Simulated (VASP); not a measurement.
Set up this calculation in VASP 6.6.1, as the native input.

```
Task                               : single point
Functional                         : HSE06
Potentials or basis                : VASP PAW PBE potentials, release 64 (K_sv, S)
Cutoff                             : 400 eV
k mesh                             : 4 × 4 × 4
Occupations                        : fermi-dirac, width 0.02 eV
Spin                               : no spin polarisation
Dipole correction                  : no
Grid for exact exchange (PRECFOCK) : Normal
Further INCAR settings             : ALGO = Normal; EDIFF = 1e-06; NBANDS = 19
Share of exact exchange            : 0.25
Screening parameter                : 0.2079 1/Å
```

K2S:

```
CELL_PARAMETERS angstrom
0.00000 3.71107 3.71107
3.71107 0.00000 3.71107
3.71107 3.71107 0.00000
ATOMIC_POSITIONS crystal
K 0.25000 0.25000 0.25000
K 0.75000 0.75000 0.75000
S 0.00000 0.00000 0.00000
```

One way to write it, as run:

POSCAR

```
K2S
1.0
    0.0000000000      3.7110723954      3.7110723954
    3.7110723954      0.0000000000      3.7110723954
    3.7110723954      3.7110723954      0.0000000000
K S
2 1
Direct
    0.2500000000      0.2500000000      0.2500000000
    0.7500000000      0.7500000000      0.7500000000
    0.0000000000      0.0000000000      0.0000000000
```

INCAR.step1

```
SYSTEM = K2S
ALGO = Normal
EDIFF = 1E-5
ENCUT = 400
GGA = PE
GGA_COMPAT = .FALSE.
ISIF = 2
ISMEAR = -1
LASPH = .TRUE.
LCHARG = .FALSE.
LREAL = .FALSE.
LWAVE = .TRUE.
NBANDS = 19
NELM = 120
PREC = Accurate
SIGMA = 0.02
```

INCAR.step2

```
SYSTEM = K2S
ALGO = Normal
EDIFF = 1E-6
ENCUT = 400
GGA = PE
GGA_COMPAT = .FALSE.
HFSCREEN = 0.2079
ISIF = 2
ISMEAR = -1
ISTART = 1
LASPH = .TRUE.
LCHARG = .FALSE.
LHFCALC = .TRUE.
LREAL = .FALSE.
LWAVE = .FALSE.
NBANDS = 19
NELM = 120
PREC = Accurate
PRECFOCK = Normal
SIGMA = 0.02
```

KPOINTS

```
k-points
0
G
  4 4 4
  0 0 0
```

Potentials or basis: VASP PAW PBE potentials, release 64 (K_sv, S).

Run with:

```bash
$ cat potpaw_PBE.64/K_sv/POTCAR potpaw_PBE.64/S/POTCAR > POTCAR
$ cp INCAR.step1 INCAR
$ mpirun -np 1 vasp_std > vasp.out
$ cp INCAR.step2 INCAR
$ mpirun -np 1 vasp_std > vasp.out
```

Results of the run:

```json
{
  "Pressure": "0.1 GPa",
  "Band gap on the k mesh": "3.29 eV (least direct gap 3.46 eV)"
}
```

Caveat: the PAW data sets were made with another functional, which shifts forces and pressure a little.

Run time: 19 min on 1 thread of Oxide Virtual Turin-like Processor, on a shared host, peak memory 0.29 GiB.
